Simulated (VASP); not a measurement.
Input of a VASP 6.6.1 run:

File INCAR:

```
ALGO = Normal
DIPOL = 0.5 0.5 0.500
EDIFF = 1E-6
ENCUT = 410
GGA = CA
GGA_COMPAT = False
IDIPOL = 3
ISIF = 2
ISMEAR = 0
LASPH = True
LCHARG = False
LDIPOL = True
LREAL = False
LWAVE = False
NBANDS = 16
NELM = 120
NELMDL = -8
PREC = Accurate
SIGMA = 0.1
```

The input KPOINTS:

```
k-points
0
Gamma
  12 12 1
```

Contents of POSCAR:

```
SiGe
1.0
    3.6810000000      0.0000000000      0.0000000000
   -1.8405000000      3.1878395113      0.0000000000
    0.0000000000      0.0000000000     28.0000000000
Si Ge
1 1
Direct
    0.3333333333      0.6666666667      0.5101964286
    0.6666666667      0.3333333333      0.4898035714
```

Potentials or basis: VASP PAW LDA potentials, release 64 (Si, Ge_d).

Launch:

```bash
$ cat potpaw_LDA.64/Si/POTCAR potpaw_LDA.64/Ge_d/POTCAR > POTCAR
$ mpirun -np 1 vasp_std > vasp.out
```

**Question.** What does it give for the band gap on the k mesh?

**Answer.** 0.07 eV.

**Question.** Estimate the largest force.

**Answer.** 0.454 eV/Å.

Forces in eV/Å, atoms in the order of the input:
```
Si   0.000  0.000  0.454
Ge   0.000  0.000 -0.454
```

Caveat: semilocal functionals underestimate gaps, and a narrow one can read as zero.

The LDA single point behind this (2 atoms in its input) took 95 s on one MPI rank of Intel Xeon 8481C. The host was shared with other jobs.
